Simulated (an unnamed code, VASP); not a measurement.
## BN: VASP beside the unnamed code

```
B N
1.0
     2.36145    0.00038    0.00000
    -1.18037    2.20675    0.00000
     0.00000    0.00000    8.48271
B N
2 2
Direct
  0.32484 0.64941 0.25000
  0.67516 0.35059 0.75000
  0.34759 0.69556 0.75000
  0.65241 0.30444 0.25000
```

Alike in both runs: task single point; functional PBE; k mesh 12 × 12 × 4; occupations gaussian, width 0.02 eV; no spin polarisation.

|  | VASP | unnamed code |
| --- | --- | --- |
| version | VASP 6.6.1 | unnamed code |
| potentials or method | VASP PAW PBE potentials, release 64 (B, N) | scalar-relativistic, plane waves, PAW |
| plane-wave cutoff (eV) | 520 | 420 |
| valence electrons in the cell | 16 | 16 |

The unnamed code gave:

* gap on the k mesh at the Fermi level (eV): 4.27
* least direct gap on the mesh (eV): 4.84
* pressure (GPa): 14.8
* traceless stress, the component that is largest in VASP (GPa): 29.61

Task: Which values does VASP return?

Result: gap on the k mesh at the Fermi level (eV): 4.27; least direct gap on the mesh (eV): 4.84; pressure (GPa): 14.8; traceless stress, the component that is largest in VASP (GPa): 29.78.

With one functional, cell and mesh, what is left measures potentials, basis and numerics.

How long it took:

|  | VASP | unnamed code |
| --- | --- | --- |
| wall time | not given | 12 s |
| run on | 1 core | 1 thread |
| processor | Intel Xeon 8259CL | Arm Neoverse V2 |
| launch command | `mpirun -np 1 vasp_std > vasp.out` | `dft run input.yaml --threads 1 --pin off --max-ram 2560MiB --backend cpu --events-out ev --progress --plain --runs-dir out` |

Each time is that of a single run on a host shared with other jobs, which can slow it. A time includes anything else that the run computed. The unnamed code was a development build.
